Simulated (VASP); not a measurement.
Write the native input for VASP 6.6.1 that does the following.

* Task: relaxation of the atoms
* Functional: PBE
* Potentials or basis: VASP PAW PBE potentials, release 64 (O, C)
* Cutoff: 520 eV
* k mesh: 1 × 1 × 1
* Occupations: gaussian, width 0.005 eV
* Spin: no spin polarisation
* Dipole correction: no
* Further INCAR settings: ALGO = Normal; EDIFF = 1e-06; ISYM = 0; IBRION = 2; EDIFFG = -0.01; NSW = 100

The structure of O2C lies in POSCAR:

```
CO2
1.0
   15.0000000000      0.0000000000      0.0000000000
    0.0000000000     15.5000000000      0.0000000000
    0.0000000000      0.0000000000     16.0000000000
O C
2 1
Direct
    0.4311452656      0.4994289404      0.4678858984
    0.5713058875      0.4992361011      0.5339449119
    0.4975488469      0.5013349585      0.4981691897
```

These files were run (other wordings do the same):

INCAR

```
PREC = Accurate ; ENCUT = 520
EDIFF = 1E-6 ; ISMEAR = 0
SIGMA = 0.005 ; LREAL = False
LASPH = True ; NELM = 80
ALGO = Normal ; ISIF = 2
LWAVE = False ; LCHARG = False
GGA = PE ; IBRION = 2
NSW = 100 ; EDIFFG = -0.01
ISYM = 0
```

KPOINTS

```
Automatic mesh
0
Gamma
  1 1 1
```

Potentials or basis: VASP PAW PBE potentials, release 64 (O, C).

Run with:

```bash
$ cat potpaw_PBE.64/O/POTCAR potpaw_PBE.64/C/POTCAR > POTCAR
$ mpirun -np 1 vasp_gam > vasp.out
```

It gave:

The largest force after relaxing is 0.006 eV/Å and the gap between the frontier levels is 8.05 eV.

Run time: 43 min on 1 thread of AMD EPYC 7R13 Processor (Zen 3), on a shared host, peak memory 2.1 GiB.
